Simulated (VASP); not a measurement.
Wanted: the native input for a VASP 6.6.1 run.

```
Task                   : single point
Functional             : LDA
Potentials or basis    : VASP PAW LDA potentials, release 64 (C, Ce, N, Th)
Cutoff                 : 520 eV
k mesh                 : 8 × 8 × 6
Occupations            : gaussian, width 0.05 eV
Spin                   : collinear spin
Starting moments       : [0.0, 0.05, 0.0, 0.0] μB
Dipole correction      : no
Further INCAR settings : ALGO = Fast; EDIFF = 1e-07; NBANDS = 28
```

The structure of CeThCN lies in POSCAR:

```
CeThCN
1.0
    3.6956406228      0.0000000000      0.0000000000
    0.0000000000      3.6956406228      0.0000000000
    0.0000000000      0.0000000000      5.1172413514
C Ce N Th
1 1 1 1
Direct
    0.0000000000      0.0000000000      0.0000000000
    0.0000000000      0.0000000000      0.5000000000
    0.5000000000      0.5000000000      0.5000000000
    0.5000000000      0.5000000000      0.0000000000
```

The input as run:

INCAR

```
SYSTEM = CeThCN
  PREC = Accurate
  ENCUT = 520
  EDIFF = 1E-7
  ISMEAR = 0
  SIGMA = 0.05
  LREAL = .FALSE.
  LASPH = .TRUE.
  NELM = 150
  ALGO = Fast
  ISIF = 2
  LWAVE = .FALSE.
  LCHARG = .FALSE.
  ISPIN = 2
  MAGMOM = 0 0.05 0 0
  LORBIT = 11
  LMAXMIX = 6
  GGA = CA
  NBANDS = 28
```

KPOINTS

```
regular mesh
0
G
  8 8 6
  0 0 0
```

Potentials or basis: VASP PAW LDA potentials, release 64 (C, Ce, N, Th).

Command:

```sh
$ cat potpaw_LDA.64/C/POTCAR potpaw_LDA.64/Ce/POTCAR potpaw_LDA.64/N/POTCAR potpaw_LDA.64/Th/POTCAR > POTCAR
$ mpirun -np 1 vasp_std > vasp.out
```

It gave:

| Property | Result |
| --- | --- |
| Pressure | -4.7 GPa |
| Net moment | 0.05 μB per cell |
| Site moments | C -0.00; Ce +0.04; N -0.00; Th +0.00 μB |
| Valence electrons inside the program's atomic spheres | C 2.31; Ce 9.67; N 3.57; Th 9.52 |

Caveat: the magnetic or orbital state may not be the lowest; the cell stands under tension.

It took 22 min on 1 thread of AMD EPYC 9R45 (Zen 5), with other jobs on the host, peak memory 0.32 GiB.
